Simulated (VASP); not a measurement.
A run of VASP 6.6.1 is set up as follows.

The input POSCAR:

```
InP
1.0
    0.0000000000      2.9537876348      3.0719391402
    2.9537876348      0.0000000000      3.0719391402
    2.9537876348      2.9537876348      0.0000000000
In P
1 1
Direct
    0.0000000000      0.0000000000      0.0000000000
    0.2500000000      0.2500000000      0.2500000000
```

File INCAR.step1:

```
SYSTEM = InP
PREC = Accurate
ENCUT = 520
EDIFF = 1E-5
ISMEAR = 0
SIGMA = 0.01
LREAL = .False.
LASPH = .True.
NELM = 100
ALGO = Normal
ISIF = 2
LWAVE = .True.
LCHARG = .False.
NBANDS = 16
GGA = PE
KPAR = 4
```

File INCAR.step2:

```
SYSTEM = InP
PREC = Accurate
ENCUT = 520
EDIFF = 1E-6
ISMEAR = 0
SIGMA = 0.01
LREAL = .False.
LASPH = .True.
NELM = 100
ALGO = Normal
ISIF = 2
LWAVE = .False.
LCHARG = .False.
GGA = PE
LHFCALC = .True.
HFSCREEN = 0.2079
PRECFOCK = Normal
NBANDS = 16
ISTART = 1
KPAR = 4
```

Contents of KPOINTS:

```
Automatic mesh
0
Gamma
  6 6 6
  0 0 0
```

Potentials or basis: VASP PAW PBE potentials, release 64 (In_d, P).

Run with:

```sh
$ cat potpaw_PBE.64/In_d/POTCAR potpaw_PBE.64/P/POTCAR > POTCAR
$ cp INCAR.step1 INCAR
$ mpirun -np 4 vasp_std > vasp.out
$ cp INCAR.step2 INCAR
$ mpirun -np 4 vasp_std > vasp.out
```

(1) What does it give for the band gap on the k mesh?

(2) Estimate the pressure.

## Answers

(1) 1.04 eV.

(2) -2.8 GPa.

Caveat: the cell differs from its parent crystal (uniaxial z strain +4.0%); the PAW data sets were made with another functional, which shifts forces and pressure a little; spin-orbit coupling is left out, which moves the levels of the heavy elements.

Run time: the HSE06 single point behind this (2 atoms in its input) took 22 min of wall time on 4 MPI ranks of virtual AMD Turin. The host was shared with other jobs, which can slow a run.
